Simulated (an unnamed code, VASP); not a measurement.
# Two plane-wave programs on Al5HO8

```
CELL_PARAMETERS angstrom
5.57081 0.00000 0.00000
-2.78540 4.82446 0.00000
0.00000 0.00000 8.75031
ATOMIC_POSITIONS crystal
Al 0.16570 0.33141 0.36578
Al 0.66859 0.83430 0.36578
Al 0.16570 0.83430 0.36578
Al 0.83430 0.66859 0.86578
Al 0.33141 0.16570 0.86578
Al 0.83430 0.16570 0.86578
Al 0.66667 0.33333 0.15837
Al 0.33333 0.66667 0.65837
Al 0.33333 0.66667 0.04811
Al 0.66667 0.33333 0.54811
H 0.00000 0.00000 0.09711
H 0.00000 0.00000 0.59711
O 0.00000 0.00000 0.98505
O 0.00000 0.00000 0.48505
O 0.51444 0.02889 0.00108
O 0.97111 0.48556 0.00108
O 0.51444 0.48556 0.00108
O 0.48556 0.97111 0.50108
O 0.02889 0.51444 0.50108
O 0.48556 0.51444 0.50108
O 0.83405 0.16595 0.26265
O 0.83405 0.66810 0.26265
O 0.33190 0.16595 0.26265
O 0.16595 0.83405 0.76265
O 0.16595 0.33190 0.76265
O 0.66810 0.83405 0.76265
O 0.33333 0.66667 0.25487
O 0.66667 0.33333 0.75487
```

Alike in both runs: task electric field gradients; functional r2SCAN; k mesh 5 × 5 × 3; occupations fermi-dirac, width 0.02 eV; no spin polarisation.

```csv
,VASP,unnamed code
version,VASP 6.6.1,unnamed code
potentials or method,"VASP PAW PBE potentials, release 64 (Al, H, O)","plane-wave PAW, scalar-relativistic"
plane-wave cutoff (eV),520,500
valence electrons in the cell,128,128
```

|  | VASP | unnamed code | unnamed code less VASP |
| --- | --- | --- | --- |
| gap on the k mesh at the Fermi level (eV) | 5.97 | 5.96 | -0.005 |
| pressure (GPa) | 0.3 | 0.7 | +0.38 |
| traceless stress, the component that is largest in VASP (GPa) | -0.01 | -0.07 | -0.062 |
| rms of the force components (eV/Å) | 0.004 | 0.027 | +0.0229 |
| size of Vzz on the site where it differs most (V/Å²) | 101.3 | 105.3 | +3.98 |

VASP's potentials were made for PBE, not for r2SCAN. Atom by atom the forces differ by 0.028 eV/Å (rms over components).

Time and hardware:

- unnamed code: 50 s of wall time on 1 thread of an Intel Xeon Platinum 8259CL (Skylake/Cascade Lake), started by `dft run input.yaml --threads 1 --pin off --max-ram 2560MiB --backend cpu --events-out ev --progress --plain --runs-dir out`.

Each run was timed once on a shared host, so it is rough. A time includes anything else that the run computed. The unnamed code was a development build.
